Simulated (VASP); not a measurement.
# Ir in VASP: single point with PBE+D3(BJ)

Aim: the single point of Ir with PBE+D3(BJ).

Program: VASP 6.6.1. These are calculated values, not measurements. Logs are shortened: lines on timing, memory, paths and dates and some standing lists are left out, and cuts for length are marked.

## 1. The cell of the first run

The cell holds a slab with vacuum, 16 atoms: a = 5.431 Å, b = 5.431 Å, c = 25.945 Å, α = 90.00°, β = 90.00°, γ = 90.00°.

## 2. Single point, PBE+D3(BJ)

Contents of INCAR:

```
SYSTEM = Ir
PREC = Accurate
ENCUT = 400
EDIFF = 1E-6
ISMEAR = 0
SIGMA = 0.1
LREAL = .FALSE.
LASPH = .TRUE.
NELM = 120
ALGO = Normal
ISIF = 2
LWAVE = .FALSE.
LCHARG = .FALSE.
LDIPOL = .TRUE.
IDIPOL = 3
DIPOL = 0.5 0.5 0.419
GGA = PE
IVDW = 12
NBANDS = 86
GGA_COMPAT = .FALSE.
NELMDL = -8
```

Contents of KPOINTS:

```
Automatic mesh
0
G
  4 4 1
  0 0 0
```

Contents of POSCAR:

```
Ir
1.0
    5.4313155574      0.0000000000      0.0000000000
    0.0000000000      5.4313155574      0.0000000000
    0.0000000000      0.0000000000     25.9449800921
Ir
16
Direct
    0.2500000000      0.2500000000      0.3083448116
    0.2500000000      0.7500000000      0.3083448116
    0.7500000000      0.2500000000      0.3083448116
    0.7500000000      0.7500000000      0.3083448116
    0.5000000000      0.5000000000      0.3823575888
    0.5000000000      0.0000000000      0.3823575888
    0.0000000000      0.5000000000      0.3823575888
    0.0000000000      0.0000000000      0.3823575888
    0.7510339340      0.7502893300      0.4573596030
    0.7506075555      0.2496453454      0.4571324100
    0.2497195825      0.7505132642      0.4574266126
    0.2497703046      0.2493250164      0.4571272542
   -0.0010898188      0.0072392846      0.5303754614
   -0.0006395414      0.4924005507      0.5304903713
    0.5004700759      0.0030777882      0.5293668902
    0.5006599232      0.5003654409      0.5272931671
```

Potentials or basis: VASP PAW PBE potentials, release 64 (Ir).

On the command line:

```console
$ cat potpaw_PBE.64/Ir/POTCAR > POTCAR
$ mpirun -np 1 vasp_std > vasp.out
```

OUTCAR:

```text
SYSTEM = Ir
   PREC = Accurate
   ENCUT = 400
   EDIFF = 1E-6
   ISMEAR = 0
   LREAL = .FALSE.
   LASPH = .TRUE.
   NELM = 120
   ISIF = 2
   GGA = PE
   IVDW = 12
   NELMDL = -8
 IVDW          = 12

 ion  position               nearest neighbor table
   1  0.250  0.250  0.308-   2 2.72   3 2.72   2 2.72   3 2.72   7 2.72   8 2.72   5 2.72   6 2.72

   2  0.250  0.750  0.308-   1 2.72   4 2.72   1 2.72   4 2.72   7 2.72   8 2.72   5 2.72   6 2.72

   3  0.750  0.250  0.308-   1 2.72   4 2.72   4 2.72   1 2.72   7 2.72   8 2.72   5 2.72   6 2.72
[... 23 lines left out ...]
  15  0.500  0.003  0.529-  10 2.67  12 2.68  11 2.69   9 2.69  16 2.70  13 2.71  13 2.72  16 2.73

  16  0.501  0.500  0.527-   9 2.64  11 2.64  10 2.65  12 2.65  15 2.70  14 2.71  14 2.72  15 2.73

  LATTYP: Found a simple tetragonal cell.
 ALAT       =     5.4313155574
 C/A-ratio  =     4.7769237154

  Lattice vectors:

 A1 = (   5.4313155574,   0.0000000000,   0.0000000000)
 A2 = (   0.0000000000,   5.4313155574,   0.0000000000)
 A3 = (   0.0000000000,   0.0000000000,  25.9449800921)

Analysis of symmetry for initial positions (statically):
=====================================================================
 Subroutine PRICEL returns:
 Original cell was already a primitive cell.

 Routine SETGRP: Setting up the symmetry group for a
 simple tetragonal supercell.

 Subroutine GETGRP returns: Found  1 space group operations
 (whereof  1 operations were pure point group operations)
 out of a pool of 16 trial point group operations.

The static configuration has the point symmetry C_1 .

Analysis of symmetry for dynamics (positions and initial velocities):
=====================================================================
 Subroutine PRICEL returns:
 Original cell was already a primitive cell.

 Routine SETGRP: Setting up the symmetry group for a
 simple tetragonal supercell.

 Subroutine GETGRP returns: Found  1 space group operations
 (whereof  1 operations were pure point group operations)
 out of a pool of 16 trial point group operations.

The dynamic configuration has the point symmetry C_1 .

 Subroutine INISYM returns: Found  1 space group operations
 (whereof  1 operations are pure point group operations),
 and found     1 'primitive' translations

----------------------------------------------------------------------------------------

                                     Primitive cell

  volume of cell :     765.3559

  direct lattice vectors                    reciprocal lattice vectors
     5.431315557  0.000000000  0.000000000     0.184117455  0.000000000  0.000000000
     0.000000000  5.431315557  0.000000000     0.000000000  0.184117455  0.000000000
     0.000000000  0.000000000 25.944980092     0.000000000  0.000000000  0.038543101

  length of vectors
     5.431315557  5.431315557 25.944980092     0.184117455  0.184117455  0.038543101

  position of ions in fractional coordinates (direct lattice)
     0.250000000  0.250000000  0.308344812
     0.250000000  0.750000000  0.308344812
     0.750000000  0.250000000  0.308344812
     0.750000000  0.750000000  0.308344812
     0.500000000  0.500000000  0.382357589
     0.500000000  0.000000000  0.382357589
[... 8 lines left out ...]
     0.500470076  0.003077788  0.529366890
     0.500659923  0.500365441  0.527293167

  ion indices of the primitive-cell ions
   primitive index   ion index
                 1           1
                 2           2
                 3           3
                 4           4
                 5           5
                 6           6
[... 8 lines left out ...]
                15          15
                16          16

----------------------------------------------------------------------------------------

 KPOINTS: Automatic mesh

Automatic generation of k-mesh.
 Grid dimensions read from file:
 generate k-points for:    4    4    1

 Generating k-lattice:

  Cartesian coordinates                     Fractional coordinates (reciprocal lattice)
     0.046029364  0.000000000  0.000000000     0.250000000  0.000000000  0.000000000
     0.000000000  0.046029364  0.000000000     0.000000000  0.250000000  0.000000000
     0.000000000  0.000000000  0.038543101     0.000000000  0.000000000  1.000000000

  Length of vectors
     0.046029364  0.046029364  0.038543101

  Shift w.r.t. Gamma in fractional coordinates (k-lattice)
     0.000000000  0.000000000  0.000000000

 Subroutine IBZKPT returns following result:
 ===========================================

 Found     10 irreducible k-points:

 Following reciprocal coordinates:
            Coordinates               Weight
  0.000000  0.000000  0.000000      1.000000
  0.250000  0.000000  0.000000      2.000000
  0.000000  0.250000  0.000000      2.000000
  0.500000  0.000000  0.000000      1.000000
  0.000000  0.500000  0.000000      1.000000
  0.250000  0.250000  0.000000      2.000000
 -0.250000  0.250000  0.000000      2.000000
  0.500000  0.250000  0.000000      2.000000
 -0.250000  0.500000  0.000000      2.000000
  0.500000  0.500000  0.000000      1.000000
   k-points           NKPTS =     10   k-points in BZ     NKDIM =     10   number of bands    NBANDS=     86
   number of dos      NEDOS =    301   number of ions     NIONS =     16
   total plane-waves  NPLWV = 233280
   dimension x,y,z NGX =    36 NGY =   36 NGZ =  180
   dimension x,y,z NGXF=    72 NGYF=   72 NGZF=  360
   ions per type =              16
   NGX,Y,Z   is equivalent  to a cutoff of  11.02, 11.02, 11.53 a.u.
   NGXF,Y,Z  is equivalent  to a cutoff of  22.04, 22.04, 23.07 a.u.
 SYSTEM =  Ir
   PREC   = accura    normal or accurate (medium, high low for compatibility)
   ISTART =      0    job   : 0-new  1-cont  2-samecut
   ICHARG =      2    charge: 1-file 2-atom 10-const
   ISPIN  =      1    spin polarized calculation?
   LNONCOLLINEAR =      F non collinear calculations
   LSORBIT =      F    spin-orbit coupling
   LASPH  =      T    aspherical Exc in radial PAW
   ENCUT  =  400.0 eV  29.40 Ry    5.42 a.u.   8.86  8.86 42.31*2*pi/ulx,y,z
   NELM   =    120;   NELMIN=  2; NELMDL= -8     # of ELM steps
   EDIFF  = 0.1E-05   stopping-criterion for ELM
   LREAL  =      F    real-space projection
   EDIFFG = 0.1E-04   stopping-criterion for IOM
   NSW    =      0    number of steps for IOM
   IBRION =     -1    ionic relax: 0-MD 1-quasi-New 2-CG
   NFREE  =      0    steps in history (QN), initial steepest desc. (CG)
   ISIF   =      2    stress and relaxation
   ISYM   =      2    0-nonsym 1-usesym 2-fastsym
   POTIM  = 0.5000    time-step for ionic-motion
   TEBEG  =    0.0;   TEEND  =   0.0 temperature during run
   PSTRESS=    0.0 pullay stress
   NELECT =     144.0000    total number of electrons
   NUPDOWN=      -1.0000    fix difference up-down
   EMIN   =  10.00;   EMAX   =-10.00  energy-range for DOS
   EFERMI =   0.00;   METHOD = LEGACY
   ISMEAR =     0;   SIGMA  =   0.10  broadening in eV -4-tet -1-fermi 0-gaus
   EFERMI_NEDOS =   21; number of points for ismear=-14 and -15
   IALGO  =     38    algorithm
   IMIX   =      4    mixing-type and parameters
     AMIX     =   0.40;   BMIX     =  1.00
     AMIX_MAG =   1.60;   BMIX_MAG =  1.00
  volume/ion in A,a.u.               =      47.83       322.80
  Fermi-wavevector in a.u.,A,eV,Ry     =   0.938083  1.772720 11.973119  0.879999
  Thomas-Fermi vector in A             =   2.065259
   LORBIT       =      0    0 simple, 1 ext, 2 COOP (PROOUT), +10 PAW based schemes
   GGA     = PE    functional components
   LHFCALC =     F    Hartree Fock is set to
   AEXX    =    0.0000 exact exchange contribution
   IVDW    =    12    specifies the selected vdW correction
   LEPSILON=     F    determine dielectric tensor
   LRPA    =     F    only Hartree local field effects (RPA)
 non-spin polarized calculation
 Gauss-broadening in eV      SIGMA  =   0.10
  energy-cutoff  :      400.00
  volume of cell :      765.36
 maximum number of plane-waves:     13952
   NGX = 17   NGY = 17   NGZ = 85

 dipolmoment           0.000000      0.000000      0.082778 electrons x Angstroem

 number of electron     143.9999991 magnetization

 dipolmoment           0.000000      0.000000     -0.002565 electrons x Angstroem

 Free energy of the ion-electron system (eV)
  ---------------------------------------------------
  ext. energy  EPLUGINS =         0.00000000
  ---------------------------------------------------
  free energy    TOTEN  =      -130.60468960 eV

  energy without entropy =     -130.49913048  energy(sigma->0) =     -130.55191004

 E-fermi :  -0.9187     XC(G=0):  -4.9617

 val. band max:       -0.9302450065   @ k =   0.0000   0.2500   0.0000
 cond. band min:      -0.9180566680   @ k =   0.0000   0.2500   0.0000
 fundamental gap:      0.0121883385
 Fermi energy:        -0.9187029716

 k-point     1 :       0.0000    0.0000    0.0000
  band No.  band energies     occupation
      1     -11.1488      2.00000
      2      -9.2417      2.00000
      3      -8.3969      2.00000
      4      -8.3911      2.00000
      5      -8.3459      2.00000
      6      -8.3444      2.00000
[... 859 lines left out ...]
     83      -0.0416      0.00000
     84      -0.0264      0.00000
 [bands above 84 left out]

------------------------ aborting loop because EDIFF is reached ----------------------------------------

 vacuum level on the upper side and lower side of the slab       (xc-potential included)        -0.013         0.001

 Edisp (eV)   -8.13845

 E8    (eV) :    -3.9534

  FORCE on cell =-STRESS in cart. coord.  units (eV):
  Direction    XX          YY          ZZ          XY          YZ          ZX
  --------------------------------------------------------------------------------------
  -------------------------------------------------------------------------------------
  Total     -17.45536   -17.19370    -7.25573    -0.00027    -0.21383     0.01742
  in kB     -36.54062   -35.99286   -15.18897    -0.00056    -0.44762     0.03647
  external pressure =      -29.24 kB  Pullay stress =        0.00 kB

 VOLUME and BASIS-vectors are now :
 -----------------------------------------------------------------------------
  energy-cutoff  :      400.00
  volume of cell :      765.36
      direct lattice vectors                 reciprocal lattice vectors
     5.431315557  0.000000000  0.000000000     0.184117455  0.000000000  0.000000000
     0.000000000  5.431315557  0.000000000     0.000000000  0.184117455  0.000000000
     0.000000000  0.000000000 25.944980092     0.000000000  0.000000000  0.038543101

 POSITION                                       TOTAL-FORCE (eV/Angst)
 -----------------------------------------------------------------------------------
      1.35783      1.35783      8.00000        -0.023374     -0.002085      0.698672
      1.35783      4.07349      8.00000         0.020080      0.000803      0.704853
      4.07349      1.35783      8.00000         0.027121     -0.004119      0.699978
      4.07349      4.07349      8.00000        -0.017973      0.002257      0.702872
      2.71566      2.71566      9.92026         0.000627     -0.002316     -0.634303
      2.71566      0.00000      9.92026         0.008061      0.004553     -0.620928
[... 8 lines left out ...]
      2.71821      0.01672     13.73441        -0.036522     -0.167826     -0.261124
      2.71924      2.71764     13.68061        -0.049989      0.021284      0.423417
 -----------------------------------------------------------------------------------
    total drift:                                0.000065      0.000038     -0.001341

  FREE ENERGIE OF THE ION-ELECTRON SYSTEM (eV)
  ---------------------------------------------------
  free  energy   TOTEN  =      -138.7431438725 eV

  energy  without entropy=     -138.6375847550  energy(sigma->0) =     -138.69036431

 vacuum level on the upper side and lower side of the slab         4.673         4.682
```

Run time: 34 min. Hardware: 1 thread of Oxide Virtual Turin-like, shared host; peak memory 0.64 GiB.

Results:

```
Free energy                : -138.7431 eV
Largest force              : 0.748 eV/Å
Band gap on the k mesh     : zero (bands 72 and 73 overlap by 0.88 eV)
Dispersion energy per atom : -0.509 eV
```

Forces on the atoms (eV/Å):
```
Ir  -0.023 -0.002  0.699
Ir   0.020  0.001  0.705
Ir   0.027 -0.004  0.700
Ir  -0.018  0.002  0.703
Ir   0.001 -0.002 -0.634
Ir   0.008  0.005 -0.621
Ir   0.007  0.010 -0.643
Ir   0.001  0.000 -0.729
Ir   0.136  0.069  0.241
Ir   0.050 -0.022  0.008
Ir  -0.174  0.048  0.266
Ir  -0.070  0.004  0.070
Ir   0.069 -0.490 -0.399
Ir   0.054  0.528 -0.528
Ir  -0.037 -0.168 -0.261
Ir  -0.050  0.021  0.423
```

Levels at points of the mesh, in eV from the Fermi level:
```tsv
k point	band 67	band 68	band 69	band 70	band 71	band 72	band 73	band 74	band 75	band 76
(0.00, 0.00, 0.00)	-0.06	0.13	0.14	0.17	0.53	0.53	0.76	0.78	0.79	0.79
(0.50, 0.00, 0.00)	-0.77	-0.74	-0.22	-0.21	0.14	0.14	0.15	0.16	0.18	0.19
(0.00, 0.50, 0.00)	-0.78	-0.72	-0.27	-0.17	0.12	0.14	0.15	0.17	0.18	0.19
(0.50, 0.50, 0.00)	-1.37	-1.30	-1.19	-1.16	-1.13	-1.09	-0.35	-0.34	-0.30	-0.27
```

Caveat: spin-orbit coupling is left out, which moves the levels of the heavy elements.
